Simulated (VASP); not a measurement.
Ge:

```
Ge
1.0
     3.99759    0.00000    0.00000
    -1.99879    3.46201    0.00000
     0.00000    0.00000    6.59938
Ge
4
Direct
  0.66667 0.33333 0.06290
  0.33333 0.66667 0.56290
  0.66667 0.33333 0.43710
  0.33333 0.66667 0.93710
```

This isn't the form of Ge at room conditions, which is diamond.

```yaml
Program: VASP 6.6.1
Task: relaxation of cell and atoms
Functional: PBEsol
Dispersion: D3(BJ)
Potentials_or_basis: VASP PAW PBE potentials, release 64 (Ge_d)
Cutoff: 600 eV
k_mesh: 7 × 7 × 4
Occupations: fermi-dirac, width 0.15 eV
Spin: no spin polarisation
```

At the start: pressure -1.9 GPa; volume 22.83 Å³/atom.

How do energy, volume and symmetry change on relaxing?

Over 10 steps the energy falls by 3.9 meV/atom and the volume is 22.20 Å³/atom (-2.8 %); space group P6_3/mmc (No. 194, to 0.1 Å) before and after.

Step by step:
| step | energy change (eV) | largest force (eV/Å) | pressure (GPa) | volume (Å³) |
| --- | --- | --- | --- | --- |
| 1 | 0.0000 | 0.0058 | -1.90 | 91.33 |
| 2 | -0.0133 | 0.0222 | 0.77 | 87.81 |
| 3 | -0.0156 | 0.0125 | 0.06 | 88.77 |
| 4 | -0.0156 | 0.0120 | -0.13 | 88.85 |
| 5 | -0.0156 | 0.0004 | 0.02 | 88.83 |
| 6 | -0.0156 | 0.0011 | -0.06 | 88.83 |
| 7 | -0.0157 | 0.0049 | 0.06 | 88.78 |
| 8 | -0.0157 | 0.0035 | -0.03 | 88.79 |
| 9 | -0.0157 | 0.0041 | 0.06 | 88.78 |
| 10 | -0.0157 | 0.0037 | 0.01 | 88.78 |

Final structure:
```
Ge
1.0
     3.96355    0.00000    0.00000
    -1.98177    3.43253    0.00000
     0.00000    0.00000    6.52589
Ge
4
Direct
  0.66667 0.33333 0.06285
  0.33333 0.66667 0.56285
  0.66667 0.33333 0.43715
  0.33333 0.66667 0.93715
```

Caveat: the PAW data sets were made with another functional, which shifts forces and pressure a little.

Time and hardware: the PBEsol+D3(BJ) cell relaxation behind this (4 atoms in its input) needed 3.7 min on one MPI rank of Intel Xeon Platinum 8488C (Sapphire Rapids). Launch command: `mpirun -np 1 vasp_std > vasp.out`. The host was shared with other jobs.
